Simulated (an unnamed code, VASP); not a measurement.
**One calculation of SiNi2, two programs**

```
Si Ni
1.0
     4.91491    0.00000    0.00000
     0.00000    3.69915    0.00000
     0.00000    0.00000    7.00714
Si Ni
4 8
Direct
  0.29189 0.75000 0.61325
  0.70811 0.25000 0.38675
  0.20811 0.25000 0.11325
  0.79189 0.75000 0.88675
  0.95783 0.75000 0.20762
  0.04217 0.25000 0.79238
  0.54217 0.25000 0.70762
  0.45783 0.75000 0.29238
  0.82842 0.75000 0.56032
  0.17158 0.25000 0.43968
  0.67158 0.25000 0.06032
  0.32842 0.75000 0.93968
```

Alike in both runs: functional PBEsol; k mesh 10 × 12 × 6; occupations gaussian, width 0.1 eV; no spin polarisation.

The unnamed code relaxed the structure, and its values are those at the end. VASP's run is a single point on that final structure, the one shown.

```csv
,VASP,unnamed code
version,VASP 6.6.1,unnamed code
potentials or method,"VASP PAW PBE potentials, release 64 (Si, Ni)","scalar-relativistic, plane waves, PAW"
plane-wave cutoff (eV),520,420
valence electrons in the cell,96,160
```

VASP gave:

| Item | Value |
| --- | --- |
| gap on the k mesh at the Fermi level (eV) | none |
| pressure (GPa) | 0.2 |
| rms of the force components (eV/Å) | 0.006 |

Task: Which values does the unnamed code return?

Result: gap on the k mesh at the Fermi level (eV): none; pressure (GPa): 0.0; rms of the force components (eV/Å): 0.001.

VASP's potentials were made for PBE, not for PBEsol, and the unnamed code warns of the same on its side. A gap of «none» marks a metal or a gap that the smearing closes. VASP's potentials hold 96 valence electrons a cell and the unnamed code's 160, so a difference there can come from the potentials and not from the codes.

Time and hardware:

- unnamed code: 132 s of wall time on 8 threads of an Intel Xeon Platinum 8375C (Ice Lake), started by `dft run input.yaml --threads 8 --pin off --max-ram 16384MiB --backend cpu --events-out ev --progress --plain --runs-dir out`.

Each run was timed once on a host shared with other jobs, which can slow it. The unnamed code's time covers its whole relaxation, of 6 steps. The unnamed code was a development build.
